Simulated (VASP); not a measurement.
A run of VASP 6.6.1:

Contents of INCAR:

```
SYSTEM = Mg4H
PREC     = Accurate       ! precision mode
ENCUT    = 520            ! plane-wave cutoff, eV
EDIFF    = 1E-7           ! SCF threshold, eV
ISMEAR   = 0              ! smearing method
SIGMA    = 0.1            ! smearing width, eV
LREAL    = .False.        ! projectors in reciprocal space
LASPH    = .True.         ! aspherical terms in the spheres
NELM     = 80             ! most SCF steps
ALGO     = Normal         ! electronic algorithm
ISIF     = 2              ! what is computed and relaxed
LWAVE    = .False.        ! write WAVECAR
LCHARG   = .False.        ! write CHGCAR
LDIPOL   = .True.       
IDIPOL   = 3            
DIPOL    = 0.5 0.5 0.329
GGA      = PS             ! functional
IBRION   = 2              ! ionic algorithm
NSW      = 36             ! ionic steps
EDIFFG   = -0.025         ! ionic threshold
```

The input KPOINTS:

```
regular mesh
0
Gamma
  8 5 1
  0 0 0
```

The input POSCAR:

```
Mg4H
1.0
    3.1881999939      0.0000000000      0.0000000000
    0.0000000000      5.1084658709      0.0000000000
    0.0000000000      0.0000000000     19.1358427726
Mg H
4 1
Selective dynamics
Direct
    0.0000000000      0.7500000000      0.2090318178  F F F
    0.5000000000      0.2500000000      0.2571276385  F F F
    0.5000000000      0.7500000000      0.3576109084  F F F
    0.0000000000      0.2500000000      0.3990335238  F F F
    0.5000000000      0.5000000000      0.4197674015  F F T
```

Potentials or basis: VASP PAW PBE potentials, release 64 (Mg, H).

Launch:

```bash
$ cat potpaw_PBE.64/Mg/POTCAR potpaw_PBE.64/H/POTCAR > POTCAR
$ mpirun -np 1 vasp_std > vasp.out
```

Hardware: 1 thread of Intel(R) Xeon(R) Platinum 8259CL CPU @ 2.50GHz (Skylake/Cascade Lake), with other jobs on the host.

Question: Estimate the wall time of this run.

Answer: Run time: 3.4 min on 1 thread of Intel(R) Xeon(R) Platinum 8259CL CPU @ 2.50GHz (Skylake/Cascade Lake), with other jobs on the host, peak memory 0.4 GiB. Counts: scf iterations 80, k points 15, ion steps 5.
